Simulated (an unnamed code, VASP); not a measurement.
# Two plane-wave programs on MgO2

POSCAR

```
MgO2
1.0
    1.5445824779      0.8917651094      3.4939788749
   -1.5445824779      0.8917651094      3.4939788749
    0.0000000000     -1.7835302188      3.4939788749
Mg O
1 2
Direct
    0.0000000000      0.0000000000      0.0000000000
    0.4287860000      0.4287860000      0.4287860000
    0.5712140000      0.5712140000      0.5712140000
```

INCAR.step1

```
SYSTEM = MgO2
ALGO = Normal
EDIFF = 1E-5
ENCUT = 920
GGA = PE
GGA_COMPAT = .False.
ISMEAR = 0
LASPH = .True.
LCHARG = .False.
LREAL = .False.
LWAVE = .True.
NBANDS = 18
NELM = 120
PREC = Accurate
SIGMA = 0.05
```

Contents of INCAR.step2:

```
SYSTEM = MgO2
ALGO = Normal
EDIFF = 1E-6
ENCUT = 920
GGA_COMPAT = .False.
ISIF = 2
ISMEAR = 0
ISTART = 1
LASPH = .True.
LCHARG = .False.
LMIXTAU = .True.
LREAL = .False.
LWAVE = .False.
METAGGA = R2SCAN
NBANDS = 18
NELM = 120
PREC = Accurate
SIGMA = 0.05
```

The input KPOINTS:

```
k-points
0
Gamma
  12 12 12
  0 0 0
```

Input for the unnamed code:

```yaml
crystal:
  lattice:
    - [1.5445824779, 0.8917651094, 3.4939788749]
    - [-1.5445824779, 0.8917651094, 3.4939788749]
    - [0.0, -1.7835302188, 3.4939788749]
  atoms:
    - { symbol: Mg, position: [0.0, 0.0, 0.0] }
    - { symbol: O, position: [0.428786, 0.428786, 0.428786] }
    - { symbol: O, position: [0.571214, 0.571214, 0.571214] }
basis:
  ecutwfc: 500
kpoints:
  mp_grid: { grid: [12, 12, 12] }
hamiltonian:
  xc: r2scan
scf:
  occupations: { method: gaussian, width: 0.05 }
output:
  forces: true
  stress: true
  eigenvalues: true
```

Change from the starting cell: strain -0.0375 x Voigt [1, 1, 0, 0, 0, 0], atoms carried along.

Alike in both runs: task single point; functional r2SCAN; k mesh 12 × 12 × 12; occupations gaussian, width 0.05 eV; no spin polarisation.

|  | VASP | unnamed code |
| --- | --- | --- |
| version | VASP 6.6.1 | unnamed code |
| potentials or method | VASP PAW PBE potentials, release 64 (Mg_sv, O) | scalar-relativistic, plane waves, PAW |
| plane-wave cutoff (eV) | 920 | 500 |
| valence electrons in the cell | 22 | 22 |

VASP gave:

| Item | Value |
| --- | --- |
| gap on the k mesh at the Fermi level (eV) | 2.80 |
| least direct gap on the mesh (eV) | 2.80 |
| pressure (GPa) | 4.3 |
| traceless stress, the component that is largest in VASP (GPa) | -7.23 |
| rms of the force components (eV/Å) | 0.272 |

Problem. What did the unnamed code give for the same quantities?

Solution. gap on the k mesh at the Fermi level (eV): 2.82; least direct gap on the mesh (eV): 2.82; pressure (GPa): 3.4; traceless stress, the component that is largest in VASP (GPa): -8.38; rms of the force components (eV/Å): 0.353.

VASP's potentials were made for PBE, not for r2SCAN. Atom by atom the forces differ by 0.081 eV/Å (rms over components).

How long it took:

|  | unnamed code | VASP |
| --- | --- | --- |
| wall time | 11 s | not given |
| run on | 1 thread | 1 core |
| processor | AMD EPYC (Zen 3) | Intel Xeon 6975P-C (Granite Rapids) |
| launch command | `dft run input.yaml --threads 1 --pin off --max-ram 2560MiB --backend cpu --events-out ev --progress --plain --runs-dir out` | `mpirun -np 1 vasp_std > vasp.out` |

Each run was timed once on a shared host, so it is rough. A run may also have computed things that aren't shown. The unnamed code was a development build.
